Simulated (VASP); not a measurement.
# Sb2Te2Pt (an interface model) in VASP: single point with revPBE+D3(BJ)

Aim: the single point of Sb2Te2Pt (an interface model) with revPBE+D3(BJ).

Program: VASP 6.6.1. These are calculated values, not measurements. Logs are shortened: lines on timing, memory, paths and dates and some standing lists are left out, and cuts for length are marked.

### Step 1. The cell of the first run

The cell holds layers of an interface, 5 atoms: a = 4.006 Å, b = 4.006 Å, c = 22.630 Å, α = 90.00°, β = 90.00°, γ = 120.00°.

### Step 2. Single point, revPBE+D3(BJ)

File INCAR:

```
  ALGO = Normal
  DIPOL = 0.5 0.5 0.489
  EDIFF = 1E-6
  ENCUT = 400
  GGA = RE
  GGA_COMPAT = F
  IDIPOL = 3
  ISIF = 2
  ISMEAR = 0
  IVDW = 12
  LASPH = T
  LCHARG = F
  LDIPOL = T
  LREAL = F
  LWAVE = F
  NBANDS = 24
  NELM = 120
  NELMDL = -8
  PREC = Accurate
  SIGMA = 0.04
```

File KPOINTS:

```
k-points
0
Gamma
  12 12 1
```

File POSCAR:

```
Sb2Te2Pt
1.0
    4.0061938904      0.0000000000      0.0000000000
   -2.0030969452      3.4694656816      0.0000000000
    0.0000000000      0.0000000000     22.6300000000
Te Pt Sb
2 1 2
Direct
    0.3333333333      0.6666666667      0.3390493529
    0.6666666667      0.3333333333      0.4625454409
    0.0000000000      0.0000000000      0.4007918683
    0.0000000000      0.0000000000      0.5827056645
    0.6666666667      0.3333333333      0.6576827507
```

Potentials or basis: VASP PAW PBE potentials, release 64 (Te, Pt, Sb).

Command:

```
> cat potpaw_PBE.64/Te/POTCAR potpaw_PBE.64/Pt/POTCAR potpaw_PBE.64/Sb/POTCAR > POTCAR
> mpirun -np 1 vasp_std > vasp.out
```

OUTCAR:

```text
EDIFF = 1E-6
   ENCUT = 400
   GGA = RE
   ISIF = 2
   ISMEAR = 0
   IVDW = 12
   LASPH = T
   LREAL = F
   NELM = 120
   NELMDL = -8
   PREC = Accurate
 IVDW          = 12

 ion  position               nearest neighbor table
   1  0.333  0.667  0.339-   3 2.70   3 2.70   3 2.70   2 3.63   2 3.63   2 3.63
   2  0.667  0.333  0.463-   3 2.70   3 2.70   3 2.70   4 3.57   4 3.57   4 3.57   1 3.63   1 3.63
                             1 3.63
   3  0.000  0.000  0.401-   1 2.70   1 2.70   1 2.70   2 2.70   2 2.70   2 2.70
   4  0.000  0.000  0.583-   5 2.87   5 2.87   5 2.87   2 3.57   2 3.57   2 3.57
   5  0.667  0.333  0.658-   4 2.87   4 2.87   4 2.87

  LATTYP: Found a hexagonal cell.
 ALAT       =     4.0061938904
 C/A-ratio  =     5.6487530607

  Lattice vectors:

 A1 = (   4.0061938904,   0.0000000000,   0.0000000000)
 A2 = (  -2.0030969452,   3.4694656816,   0.0000000000)
 A3 = (   0.0000000000,   0.0000000000,  22.6300000000)

Analysis of symmetry for initial positions (statically):
=====================================================================
 Subroutine PRICEL returns:
 Original cell was already a primitive cell.

 Routine SETGRP: Setting up the symmetry group for a
 hexagonal supercell.

 Subroutine GETGRP returns: Found  6 space group operations
 (whereof  6 operations were pure point group operations)
 out of a pool of 24 trial point group operations.

The static configuration has the point symmetry C_3v.

Analysis of symmetry for dynamics (positions and initial velocities):
=====================================================================
 Subroutine PRICEL returns:
 Original cell was already a primitive cell.

 Routine SETGRP: Setting up the symmetry group for a
 hexagonal supercell.

 Subroutine GETGRP returns: Found  6 space group operations
 (whereof  6 operations were pure point group operations)
 out of a pool of 24 trial point group operations.

The dynamic configuration has the point symmetry C_3v.

 Subroutine INISYM returns: Found  6 space group operations
 (whereof  6 operations are pure point group operations),
 and found     1 'primitive' translations

----------------------------------------------------------------------------------------

                                     Primitive cell

  volume of cell :     314.5423

  direct lattice vectors                    reciprocal lattice vectors
     4.006193890  0.000000000  0.000000000     0.249613480  0.144114410  0.000000000
    -2.003096945  3.469465682  0.000000000     0.000000000  0.288228820  0.000000000
     0.000000000  0.000000000 22.630000000     0.000000000  0.000000000  0.044189129

  length of vectors
     4.006193890  4.006193890 22.630000000     0.288228820  0.288228820  0.044189129

  position of ions in fractional coordinates (direct lattice)
     0.333333333  0.666666667  0.339049353
     0.666666667  0.333333333  0.462545441
     0.000000000  0.000000000  0.400791868
     0.000000000  0.000000000  0.582705664
     0.666666667  0.333333333  0.657682751

  ion indices of the primitive-cell ions
   primitive index   ion index
                 1           1
                 2           2
                 3           3
                 4           4
                 5           5

----------------------------------------------------------------------------------------

 KPOINTS: k-points

Automatic generation of k-mesh.
 Grid dimensions read from file:
 generate k-points for:   12   12    1

 Generating k-lattice:

  Cartesian coordinates                     Fractional coordinates (reciprocal lattice)
     0.020801123  0.012009534  0.000000000     0.083333333  0.000000000  0.000000000
     0.000000000  0.024019068  0.000000000     0.000000000  0.083333333  0.000000000
     0.000000000  0.000000000  0.044189129     0.000000000  0.000000000  1.000000000

  Length of vectors
     0.024019068  0.024019068  0.044189129

  Shift w.r.t. Gamma in fractional coordinates (k-lattice)
     0.000000000  0.000000000  0.000000000

 Subroutine IBZKPT returns following result:
 ===========================================

 Found     19 irreducible k-points:

 Following reciprocal coordinates:
            Coordinates               Weight
  0.000000  0.000000  0.000000      1.000000
  0.083333 -0.000000  0.000000      6.000000
  0.166667  0.000000  0.000000      6.000000
  0.250000  0.000000  0.000000      6.000000
  0.333333  0.000000  0.000000      6.000000
  0.416667 -0.000000  0.000000      6.000000
[... 11 lines left out ...]
  0.333333  0.250000  0.000000     12.000000
  0.333333  0.333333  0.000000      2.000000
   k-points           NKPTS =     19   k-points in BZ     NKDIM =     19   number of bands    NBANDS=     24
   number of dos      NEDOS =    301   number of ions     NIONS =      5
   total plane-waves  NPLWV = 117600
   dimension x,y,z NGX =    28 NGY =   28 NGZ =  150
   dimension x,y,z NGXF=    56 NGYF=   56 NGZF=  300
   ions per type =               2   1   2
   NGX,Y,Z   is equivalent  to a cutoff of  11.62, 11.62, 11.02 a.u.
   NGXF,Y,Z  is equivalent  to a cutoff of  23.24, 23.24, 22.04 a.u.
 SYSTEM =  unknown system
   PREC   = accura    normal or accurate (medium, high low for compatibility)
   ISTART =      0    job   : 0-new  1-cont  2-samecut
   ICHARG =      2    charge: 1-file 2-atom 10-const
   ISPIN  =      1    spin polarized calculation?
   LNONCOLLINEAR =      F non collinear calculations
   LSORBIT =      F    spin-orbit coupling
   LASPH  =      T    aspherical Exc in radial PAW
   ENCUT  =  400.0 eV  29.40 Ry    5.42 a.u.   6.53  6.53 36.90*2*pi/ulx,y,z
   NELM   =    120;   NELMIN=  2; NELMDL= -8     # of ELM steps
   EDIFF  = 0.1E-05   stopping-criterion for ELM
   LREAL  =      F    real-space projection
   EDIFFG = 0.1E-04   stopping-criterion for IOM
   NSW    =      0    number of steps for IOM
   IBRION =     -1    ionic relax: 0-MD 1-quasi-New 2-CG
   NFREE  =      0    steps in history (QN), initial steepest desc. (CG)
   ISIF   =      2    stress and relaxation
   ISYM   =      2    0-nonsym 1-usesym 2-fastsym
   POTIM  = 0.5000    time-step for ionic-motion
   TEBEG  =    0.0;   TEEND  =   0.0 temperature during run
   PSTRESS=    0.0 pullay stress
   NELECT =      32.0000    total number of electrons
   NUPDOWN=      -1.0000    fix difference up-down
   EMIN   =  10.00;   EMAX   =-10.00  energy-range for DOS
   EFERMI =   0.00;   METHOD = LEGACY
   ISMEAR =     0;   SIGMA  =   0.04  broadening in eV -4-tet -1-fermi 0-gaus
   EFERMI_NEDOS =   21; number of points for ismear=-14 and -15
   IALGO  =     38    algorithm
   IMIX   =      4    mixing-type and parameters
     AMIX     =   0.40;   BMIX     =  1.00
     AMIX_MAG =   1.60;   BMIX_MAG =  1.00
  volume/ion in A,a.u.               =      62.91       424.53
  Fermi-wavevector in a.u.,A,eV,Ry     =   0.764244  1.444211  7.946730  0.584068
  Thomas-Fermi vector in A             =   1.864102
   LORBIT       =      0    0 simple, 1 ext, 2 COOP (PROOUT), +10 PAW based schemes
   GGA     = RE    functional components
   LHFCALC =     F    Hartree Fock is set to
   AEXX    =    0.0000 exact exchange contribution
   IVDW    =    12    specifies the selected vdW correction
   LEPSILON=     F    determine dielectric tensor
   LRPA    =     F    only Hartree local field effects (RPA)
 non-spin polarized calculation
 Gauss-broadening in eV      SIGMA  =   0.04
  energy-cutoff  :      400.00
  volume of cell :      314.54
 maximum number of plane-waves:      5809
 NGX is ok and might be reduce to    28
   NGX = 13   NGY = 13   NGZ = 73

 dipolmoment           0.000000      0.000000      0.000062 electrons x Angstroem

 number of electron      32.0000002 magnetization

 dipolmoment           0.000000      0.000000     -0.005918 electrons x Angstroem

 Free energy of the ion-electron system (eV)
  ---------------------------------------------------
  ext. energy  EPLUGINS =         0.00000000
  ---------------------------------------------------
  free energy    TOTEN  =       -19.80288326 eV

  energy without entropy =      -19.80153169  energy(sigma->0) =      -19.80220747

 E-fermi :   1.0220     XC(G=0):  -4.9575

 val. band max:        0.9958637161   @ k =   0.3333   0.2500   0.0000
 cond. band min:       1.0790969962   @ k =   0.2500   0.2500   0.0000
 fundamental gap:      0.0832332802
 Fermi energy:         1.0220064305

 k-point     1 :       0.0000    0.0000    0.0000
  band No.  band energies     occupation
      1     -12.3634      2.00000
      2     -11.1767      2.00000
      3     -10.3457      2.00000
      4      -6.3274      2.00000
      5      -4.4727      2.00000
      6      -4.4727      2.00000
[... 16 lines left out ...]
     23       4.5975      0.00000
     24       4.9778      0.00000

 k-point     2 :       0.0833   -0.0000    0.0000
  band No.  band energies     occupation
      1     -12.2891      2.00000
      2     -11.1025      2.00000
      3     -10.3326      2.00000
      4      -6.3050      2.00000
      5      -4.4913      2.00000
      6      -4.4361      2.00000
[... 16 lines left out ...]
     23       4.7024      0.00000
     24       5.3051      0.00000

 k-point     3 :       0.1667    0.0000    0.0000
  band No.  band energies     occupation
      1     -12.0727      2.00000
      2     -10.8898      2.00000
      3     -10.2909      2.00000
      4      -6.2627      2.00000
      5      -4.5130      2.00000
      6      -4.3379      2.00000
[... 16 lines left out ...]
     23       5.0083      0.00000
     24       5.1709      0.00000
[... 379 lines left out ...]
 k-point    18 :       0.3333    0.2500    0.0000
  band No.  band energies     occupation
      1     -10.6277      2.00000
      2     -10.3922      2.00000
      3      -8.6268      2.00000
      4      -7.6268      2.00000
      5      -5.1833      2.00000
      6      -4.4143      2.00000
[... 16 lines left out ...]
     23       6.7280      0.00000
     24       6.9572      0.00000

 k-point    19 :       0.3333    0.3333    0.0000
  band No.  band energies     occupation
      1     -10.5662      2.00000
      2     -10.3695      2.00000
      3      -8.1855      2.00000
      4      -8.0350      2.00000
      5      -5.0923      2.00000
      6      -4.5021      2.00000
[... 16 lines left out ...]
     23       6.8506      0.00000
     24       7.3928      0.00000

------------------------ aborting loop because EDIFF is reached ----------------------------------------

 vacuum level on the upper side and lower side of the slab       (xc-potential included)        -0.503         0.040

 Edisp (eV)   -3.79608

 E8    (eV) :    -2.7723

  FORCE on cell =-STRESS in cart. coord.  units (eV):
  Direction    XX          YY          ZZ          XY          YZ          ZX
  --------------------------------------------------------------------------------------
  -------------------------------------------------------------------------------------
  Total      -1.09409    -1.09409    -0.02944     0.00000     0.00000    -0.00000
  in kB      -5.57294    -5.57294    -0.14998     0.00000     0.00000    -0.00000
  external pressure =       -3.77 kB  Pullay stress =        0.00 kB

 VOLUME and BASIS-vectors are now :
 -----------------------------------------------------------------------------
  energy-cutoff  :      400.00
  volume of cell :      314.54
      direct lattice vectors                 reciprocal lattice vectors
     4.006193890  0.000000000  0.000000000     0.249613480  0.144114410  0.000000000
    -2.003096945  3.469465682  0.000000000     0.000000000  0.288228820  0.000000000
     0.000000000  0.000000000 22.630000000     0.000000000  0.000000000  0.044189129

 POSITION                                       TOTAL-FORCE (eV/Angst)
 -----------------------------------------------------------------------------------
     -0.00000      2.31298      7.67269         0.000000      0.000000      0.024199
      2.00310      1.15649     10.46740        -0.000000     -0.000000     -0.011388
      0.00000      0.00000      9.06992        -0.000000      0.000000     -0.003554
      0.00000      0.00000     13.18663        -0.000000     -0.000000     -0.071339
      2.00310      1.15649     14.88336        -0.000000      0.000000      0.062082
 -----------------------------------------------------------------------------------
    total drift:                                0.000000      0.000000     -0.000094

  FREE ENERGIE OF THE ION-ELECTRON SYSTEM (eV)
  ---------------------------------------------------
  free  energy   TOTEN  =       -23.5989664003 eV

  energy  without entropy=      -23.5976148316  energy(sigma->0) =      -23.59829062

 vacuum level on the upper side and lower side of the slab         4.570         4.764
```

It took 2.6 min on 1 thread of Intel Xeon (Emerald Rapids), shared host; peak memory 0.4 GiB.

What came out:

* Free energy: -23.5990 eV
* Largest force: 0.071 eV/Å
* Band gap on the k mesh: zero (bands 16 and 17 overlap by 0.29 eV)
* Dispersion energy per atom: -0.759 eV

Forces on the atoms (eV/Å):
```
Te   0.000  0.000  0.024
Te   0.000  0.000 -0.011
Pt   0.000  0.000 -0.004
Sb   0.000  0.000 -0.071
Sb   0.000  0.000  0.062
```

Caveat: the PAW data sets were made with another functional, which shifts forces and pressure a little; spin-orbit coupling is left out, which moves the levels of the heavy elements.

The gap in the log of VASP goes by the Fermi energy; the results here count the filled bands.